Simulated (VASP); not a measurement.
# ZnInGaO4 (R3m) in VASP: notebook

ZnInGaO4 is run at these levels: PBE; tasks: single point.

All numbers are computed with VASP 6.6.1; they aren't measurements. Logs are shortened: lines on timing, memory, paths and dates and some standing lists are left out, and cuts for length are marked.

**1. The cell of the first run**

The structure is trigonal, space group R3m (No. 160). The conventional cell has a = 3.361 Å, b = 3.361 Å, c = 26.140 Å, α = 90.00°, β = 90.00°, γ = 120.00°. Zn (site symmetry 3m) has 5 O at 2.01 to 2.53 Å within 2.7 Å. In (site symmetry 3m) has 6 O at 2.22 to 2.23 Å within 2.9 Å. Ga (site symmetry 3m) has 5 O at 1.94 to 2.00 Å within 2.6 Å. Within 2.7 Å of O (site symmetry 3m) lie 1 Zn at 2.01 Å and 3 In at 2.22 Å. Within 2.6 Å of O (site symmetry 3m) lie 1 Ga at 1.98 Å and 3 In at 2.23 Å. O (site symmetry 3m) has 3 Ga at 1.94 Å and 1 Zn at 2.53 Å within 2.6 Å. Within 2.8 Å of O (site symmetry 3m) lie 1 Ga at 2.00 Å and 3 Zn at 2.02 Å and 3 O at 2.76 Å.

**2. Single point, PBE**

File INCAR:

```
PREC = Accurate
ENCUT = 520
EDIFF = 1E-7
ISMEAR = 0
SIGMA = 0.1
LREAL = F
LASPH = T
NELM = 100
ALGO = Normal
ISIF = 2
LWAVE = F
LCHARG = F
GGA = PE
NBANDS = 40
```

File KPOINTS:

```
regular mesh
0
Gamma
  6 6 6
```

File POSCAR:

```
ZnInGaO4
1.0
    1.6803268679      0.9701371695      8.7134054620
   -1.6803268679      0.9701371695      8.7134054620
    0.0000000000     -1.9402743390      8.7134054620
Zn In Ga O
1 1 1 4
Direct
    0.2183820000      0.2183820000      0.2183820000
    0.0027680000      0.0027680000      0.0027680000
    0.7870340000      0.7870340000      0.7870340000
    0.2951430000      0.2951430000      0.2951430000
    0.7113580000      0.7113580000      0.7113580000
    0.1217170000      0.1217170000      0.1217170000
    0.8635990000      0.8635990000      0.8635990000
```

Potentials or basis: VASP PAW PBE potentials, release 64 (Zn, In_d, Ga_d, O).

The run is started by

```console
> cat potpaw_PBE.64/Zn/POTCAR potpaw_PBE.64/In_d/POTCAR potpaw_PBE.64/Ga_d/POTCAR potpaw_PBE.64/O/POTCAR > POTCAR
> mpirun -np 1 vasp_std > vasp.out
```

OUTCAR:

```text
PREC = Accurate
   ENCUT = 520
   EDIFF = 1E-7
   ISMEAR = 0
   LREAL = F
   LASPH = T
   NELM = 100
   ISIF = 2
   GGA = PE

 ion  position               nearest neighbor table
   1  0.218  0.218  0.218-   4 2.01   7 2.02   7 2.02   7 2.02
   2  0.003  0.003  0.003-   4 2.22   4 2.22   4 2.22   5 2.23   5 2.23   5 2.23
   3  0.787  0.787  0.787-   6 1.94   6 1.94   6 1.94   5 1.98   7 2.00
   4  0.295  0.295  0.295-   1 2.01   2 2.22   2 2.22   2 2.22
   5  0.711  0.711  0.711-   3 1.98   2 2.23   2 2.23   2 2.23
   6  0.122  0.122  0.122-   3 1.94   3 1.94   3 1.94
   7  0.864  0.864  0.864-   3 2.00   1 2.02   1 2.02   1 2.02

  LATTYP: Found a trigonal (rhomboedric) cell.
 ALAT       =     8.9268191007
 COS(alpha) =     0.9291362598

  Lattice vectors:

 A1 = (   1.6803268679,   0.9701371695,   8.7134054620)
 A2 = (  -1.6803268679,   0.9701371695,   8.7134054620)
 A3 = (   0.0000000000,  -1.9402743390,   8.7134054620)

Analysis of symmetry for initial positions (statically):
=====================================================================
 Subroutine PRICEL returns:
 Original cell was already a primitive cell.

 Routine SETGRP: Setting up the symmetry group for a
 trigonal (rhombohedral) supercell.

 Subroutine GETGRP returns: Found  6 space group operations
 (whereof  6 operations were pure point group operations)
 out of a pool of 12 trial point group operations.

The static configuration has the point symmetry C_3v.

Analysis of symmetry for dynamics (positions and initial velocities):
=====================================================================
 Subroutine PRICEL returns:
 Original cell was already a primitive cell.

 Routine SETGRP: Setting up the symmetry group for a
 trigonal (rhombohedral) supercell.

 Subroutine GETGRP returns: Found  6 space group operations
 (whereof  6 operations were pure point group operations)
 out of a pool of 12 trial point group operations.

The dynamic configuration has the point symmetry C_3v.

 Subroutine INISYM returns: Found  6 space group operations
 (whereof  6 operations are pure point group operations),
 and found     1 'primitive' translations

----------------------------------------------------------------------------------------

                                     Primitive cell

  volume of cell :      85.2248

  direct lattice vectors                    reciprocal lattice vectors
     1.680326868  0.970137169  8.713405462     0.297561153  0.171797012  0.038255230
    -1.680326868  0.970137169  8.713405462    -0.297561153  0.171797012  0.038255230
     0.000000000 -1.940274339  8.713405462     0.000000000 -0.343594023  0.038255230

  length of vectors
     8.926819101  8.926819101  8.926819101     0.345717103  0.345717103  0.345717103

  position of ions in fractional coordinates (direct lattice)
     0.218382000  0.218382000  0.218382000
     0.002768000  0.002768000  0.002768000
     0.787034000  0.787034000  0.787034000
     0.295143000  0.295143000  0.295143000
     0.711358000  0.711358000  0.711358000
     0.121717000  0.121717000  0.121717000
     0.863599000  0.863599000  0.863599000

  ion indices of the primitive-cell ions
   primitive index   ion index
                 1           1
                 2           2
                 3           3
                 4           4
                 5           5
                 6           6
                 7           7

----------------------------------------------------------------------------------------

 KPOINTS: regular mesh

Automatic generation of k-mesh.
 Grid dimensions read from file:
 generate k-points for:    6    6    6

 Generating k-lattice:

  Cartesian coordinates                     Fractional coordinates (reciprocal lattice)
     0.049593525  0.028632835  0.006375872     0.166666667  0.000000000  0.000000000
    -0.049593525  0.028632835  0.006375872     0.000000000  0.166666667  0.000000000
     0.000000000 -0.057265671  0.006375872     0.000000000  0.000000000  0.166666667

  Length of vectors
     0.057619517  0.057619517  0.057619517

  Shift w.r.t. Gamma in fractional coordinates (k-lattice)
     0.000000000  0.000000000  0.000000000

 Subroutine IBZKPT returns following result:
 ===========================================

 Found     32 irreducible k-points:

 Following reciprocal coordinates:
            Coordinates               Weight
  0.000000  0.000000  0.000000      1.000000
  0.166667  0.000000  0.000000      6.000000
  0.333333 -0.000000 -0.000000      6.000000
  0.500000  0.000000 -0.000000      3.000000
  0.166667  0.166667  0.000000      6.000000
  0.333333  0.166667 -0.000000     12.000000
[... 16 lines left out ...]
  0.500000  0.500000  0.166667      6.000000
 -0.333333  0.500000  0.166667     12.000000
 [... further k-points ...]
   k-points           NKPTS =     32   k-points in BZ     NKDIM =     32   number of bands    NBANDS=     40
   number of dos      NEDOS =    301   number of ions     NIONS =      7
   total plane-waves  NPLWV = 343000
   dimension x,y,z NGX =    70 NGY =   70 NGZ =   70
   dimension x,y,z NGXF=   140 NGYF=  140 NGZF=  140
   ions per type =               1   1   1   4
   NGX,Y,Z   is equivalent  to a cutoff of  13.04, 13.04, 13.04 a.u.
   NGXF,Y,Z  is equivalent  to a cutoff of  26.07, 26.07, 26.07 a.u.
 SYSTEM =  unknown system
   PREC   = accura    normal or accurate (medium, high low for compatibility)
   ISTART =      0    job   : 0-new  1-cont  2-samecut
   ICHARG =      2    charge: 1-file 2-atom 10-const
   ISPIN  =      1    spin polarized calculation?
   LNONCOLLINEAR =      F non collinear calculations
   LSORBIT =      F    spin-orbit coupling
   LASPH  =      T    aspherical Exc in radial PAW
   ENCUT  =  520.0 eV  38.22 Ry    6.18 a.u.  16.60 16.60 16.60*2*pi/ulx,y,z
   NELM   =    100;   NELMIN=  2; NELMDL= -5     # of ELM steps
   EDIFF  = 0.1E-06   stopping-criterion for ELM
   LREAL  =      F    real-space projection
   EDIFFG = 0.1E-05   stopping-criterion for IOM
   NSW    =      0    number of steps for IOM
   IBRION =     -1    ionic relax: 0-MD 1-quasi-New 2-CG
   NFREE  =      0    steps in history (QN), initial steepest desc. (CG)
   ISIF   =      2    stress and relaxation
   ISYM   =      2    0-nonsym 1-usesym 2-fastsym
   POTIM  = 0.5000    time-step for ionic-motion
   TEBEG  =    0.0;   TEEND  =   0.0 temperature during run
   PSTRESS=    0.0 pullay stress
   NELECT =      62.0000    total number of electrons
   NUPDOWN=      -1.0000    fix difference up-down
   EMIN   =  10.00;   EMAX   =-10.00  energy-range for DOS
   EFERMI =   0.00;   METHOD = LEGACY
   ISMEAR =     0;   SIGMA  =   0.10  broadening in eV -4-tet -1-fermi 0-gaus
   EFERMI_NEDOS =   21; number of points for ismear=-14 and -15
   IALGO  =     38    algorithm
   IMIX   =      4    mixing-type and parameters
     AMIX     =   0.40;   BMIX     =  1.00
     AMIX_MAG =   1.60;   BMIX_MAG =  1.00
  volume/ion in A,a.u.               =      12.17        82.16
  Fermi-wavevector in a.u.,A,eV,Ry     =   1.472369  2.782374 29.495673  2.167871
  Thomas-Fermi vector in A             =   2.587392
   LORBIT       =      0    0 simple, 1 ext, 2 COOP (PROOUT), +10 PAW based schemes
   GGA     = PE    functional components
   LHFCALC =     F    Hartree Fock is set to
   AEXX    =    0.0000 exact exchange contribution
   IVDW    =     0    specifies the selected vdW correction
   LEPSILON=     F    determine dielectric tensor
   LRPA    =     F    only Hartree local field effects (RPA)
 non-spin polarized calculation
 Gauss-broadening in eV      SIGMA  =   0.10
  energy-cutoff  :      520.00
  volume of cell :       85.22
 maximum number of plane-waves:      2312
 NGX is ok and might be reduce to    70

 number of electron      62.0000002 magnetization

 Free energy of the ion-electron system (eV)
  ---------------------------------------------------
  ext. energy  EPLUGINS =         0.00000000
  ---------------------------------------------------
  free energy    TOTEN  =       -37.81060039 eV

  energy without entropy =      -37.81060039  energy(sigma->0) =      -37.81060039

 E-fermi :   4.0444     XC(G=0): -11.0074

 val. band max:        3.5749734126   @ k =   0.0000   0.0000   0.0000
 cond. band min:       4.6218057405   @ k =   0.0000   0.0000   0.0000
 fundamental gap:      1.0468323279
 Fermi energy:         4.0444451337

 k-point     1 :       0.0000    0.0000    0.0000
  band No.  band energies     occupation
      1     -14.8962      2.00000
      2     -14.0063      2.00000
      3     -13.4267      2.00000
      4     -13.0344      2.00000
      5      -9.7799      2.00000
      6      -9.7799      2.00000
[... 32 lines left out ...]
     39      15.6028      0.00000
     40      15.6028      0.00000

 k-point     2 :       0.1667    0.0000    0.0000
  band No.  band energies     occupation
      1     -14.7391      2.00000
      2     -13.8723      2.00000
      3     -13.3736      2.00000
      4     -13.1384      2.00000
      5      -9.7302      2.00000
      6      -9.7270      2.00000
[... 32 lines left out ...]
     39      14.6726      0.00000
     40      15.1154      0.00000

 k-point     3 :       0.3333   -0.0000   -0.0000
  band No.  band energies     occupation
      1     -14.3987      2.00000
      2     -13.6580      2.00000
      3     -13.3407      2.00000
      4     -13.1896      2.00000
      5      -9.6170      2.00000
      6      -9.5560      2.00000
[... 32 lines left out ...]
     39      14.8381      0.00000
     40      15.6272      0.00000

 k-point     4 :       0.5000    0.0000   -0.0000
  band No.  band energies     occupation
      1     -14.2059      2.00000
      2     -13.6726      2.00000
      3     -13.2623      2.00000
      4     -13.1502      2.00000
      5      -9.5596      2.00000
      6      -9.4886      2.00000
[... 32 lines left out ...]
     39      14.7488      0.00000
     40      15.2208      0.00000
[... 772 lines left out ...]
     39      14.3630      0.00000
     40      14.6991      0.00000

 k-point    23 :       0.5000    0.5000    0.1667
  band No.  band energies     occupation
      1     -14.3942      2.00000
      2     -13.6616      2.00000
      3     -13.3766      2.00000
      4     -13.1539      2.00000
      5      -9.6170      2.00000
      6      -9.5568      2.00000
[... 32 lines left out ...]
     39      14.4789      0.00000
     40      15.6523      0.00000

 k-point    24 :      -0.3333    0.5000    0.1667
  band No.  band energies     occupation
      1     -14.2077      2.00000
      2     -13.6203      2.00000
      3     -13.3468      2.00000
      4     -13.1350      2.00000
      5      -9.5853      2.00000
      6      -9.4783      2.00000
[... 32 lines left out ...]
     39      13.9818      0.00000
     40      14.5706      0.00000

 [... further k-points ...]
[... 5 lines left out ...]
  --------------------------------------------------------------------------------------
  -------------------------------------------------------------------------------------
  Total        0.0376896      0.0376896     -0.0083044      0.0000000     -0.0000000      0.0000000
  in kB        0.7085422      0.7085422     -0.1561181      0.0000000     -0.0000000      0.0000000
  external PRESSURE =       0.4203221 kB  Pullay stress =       0.0000000 kB

 VOLUME and BASIS-vectors are now :
 -----------------------------------------------------------------------------
  energy-cutoff  :      520.00
  volume of cell :       85.22
      direct lattice vectors                 reciprocal lattice vectors
     1.680326868  0.970137169  8.713405462     0.297561153  0.171797012  0.038255230
    -1.680326868  0.970137169  8.713405462    -0.297561153  0.171797012  0.038255230
     0.000000000 -1.940274339  8.713405462     0.000000000 -0.343594023  0.038255230

 POSITION                                       TOTAL-FORCE (eV/Angst)
 -----------------------------------------------------------------------------------
      0.00000      0.00000      5.70855         0.000000     -0.000000      0.040780
      0.00000      0.00000      0.07236         0.000000     -0.000000      0.044859
      0.00000      0.00000     20.57324         0.000000      0.000000      0.020103
      0.00000      0.00000      7.71510         0.000000     -0.000000      0.028070
      0.00000      0.00000     18.59505         0.000000      0.000000     -0.049543
      0.00000      0.00000      3.18171         0.000000     -0.000000     -0.076899
      0.00000      0.00000     22.57466         0.000000     -0.000000     -0.007370
 -----------------------------------------------------------------------------------
    total drift:                               -0.000000      0.000000      0.001366

  FREE ENERGIE OF THE ION-ELECTRON SYSTEM (eV)
  ---------------------------------------------------
  free  energy   TOTEN  =       -37.8106003904 eV

  energy  without entropy=      -37.8106003904  energy(sigma->0) =      -37.81060039
```

It took 22 min on 1 thread of Intel Xeon Platinum 8259CL at 2.50GHz (Skylake/Cascade Lake), shared host; peak memory 0.74 GiB.

What came out:

- Free energy: -37.8106 eV
- Pressure: 0.0 GPa
- Largest force: 0.077 eV/Å
- Band gap on the k mesh: 1.05 eV

Forces in eV/Å, atoms in the order of the input:
```
Zn   0.000  0.000  0.041
In   0.000  0.000  0.045
Ga   0.000  0.000  0.020
O    0.000  0.000  0.028
O    0.000  0.000 -0.050
O    0.000  0.000 -0.077
O    0.000  0.000 -0.007
```

Levels at points of the mesh, in eV from the valence-band top:
| k point | band 29 | band 30 | band 31 | band 32 | band 33 | band 34 |
| --- | --- | --- | --- | --- | --- | --- |
| (0.00, 0.00, 0.00) | -0.52 | 0.00 | 0.00 | 1.05 | 4.18 | 4.85 |
| (0.50, 0.00, 0.00) | -1.07 | -0.52 | -0.27 | 5.08 | 5.73 | 6.46 |
| (0.50, 0.50, 0.00) | -1.08 | -0.78 | -0.45 | 5.18 | 5.58 | 6.47 |
| (0.50, 0.50, 0.50) | -0.79 | 0.00 | 0.00 | 2.43 | 2.80 | 5.11 |

Caveat: spin-orbit coupling is left out, which moves the levels of the heavy elements. A k mesh can miss the band edges.

**3. Single point, PBE**

This run uses another cell than the first one, of 12.13 Å³/atom.

File INCAR:

```
SYSTEM = ZnInGaO4
ALGO = Normal
EDIFF = 1E-7
ENCUT = 520
GGA = PE
ISIF = 2
ISMEAR = 0
LASPH = .True.
LCHARG = .True.
LELF = .True.
LREAL = .False.
LVHAR = .True.
LWAVE = .False.
NBANDS = 40
NELM = 100
PREC = Accurate
SIGMA = 0.02
```

File KPOINTS:

```
k-points
0
Gamma
  9 9 9
  0 0 0
```

File POSCAR:

```
ZnInGaO4
1.0
    1.6780216541      0.9688062537      8.7036034714
   -1.6780216541      0.9688062537      8.7036034714
    0.0000000000     -1.9376125074      8.7036034714
Zn In Ga O
1 1 1 4
Direct
    0.2188020125      0.2188020125      0.2188020125
    0.0030862941      0.0030862941      0.0030862941
    0.7870591752      0.7870591752      0.7870591752
    0.2952667563      0.2952667563      0.2952667563
    0.7112361367      0.7112361367      0.7112361367
    0.1210329728      0.1210329728      0.1210329728
    0.8635176523      0.8635176523      0.8635176523
```

Potentials or basis: VASP PAW PBE potentials, release 64 (Zn, In_d, Ga_d, O).

The run is started by

```console
> cat potpaw_PBE.64/Zn/POTCAR potpaw_PBE.64/In_d/POTCAR potpaw_PBE.64/Ga_d/POTCAR potpaw_PBE.64/O/POTCAR > POTCAR
> mpirun -np 1 vasp_std > vasp.out
```

Wall time 55 min (1 thread of Intel Xeon Platinum 8259CL at 2.50GHz (Skylake/Cascade Lake), shared host); peak memory 0.88 GiB.

The run converged. Its results:

| Quantity | Value |
| --- | --- |
| Free energy | -37.8120 eV |
| Pressure | 0.7 GPa |
| Largest force | 0.019 eV/Å |
| Band gap on the k mesh | 1.10 eV |

Forces on the atoms (eV/Å):
```
Zn   0.000  0.000  0.001
In   0.000  0.000 -0.002
Ga   0.000  0.000 -0.007
O    0.000  0.000  0.019
O    0.000  0.000 -0.006
O    0.000  0.000 -0.003
O    0.000  0.000 -0.001
```

Levels at points of the mesh, in eV from the valence-band top:
```
           k point  band 27  band 28  band 29  band 30  band 31  band 32  band 33  band 34  band 35  band 36
(0.00, 0.00, 0.00)    -0.74    -0.74    -0.49     0.00     0.00     1.10     4.24     4.86     5.79    10.10
```

Caveat: spin-orbit coupling is left out, which moves the levels of the heavy elements.
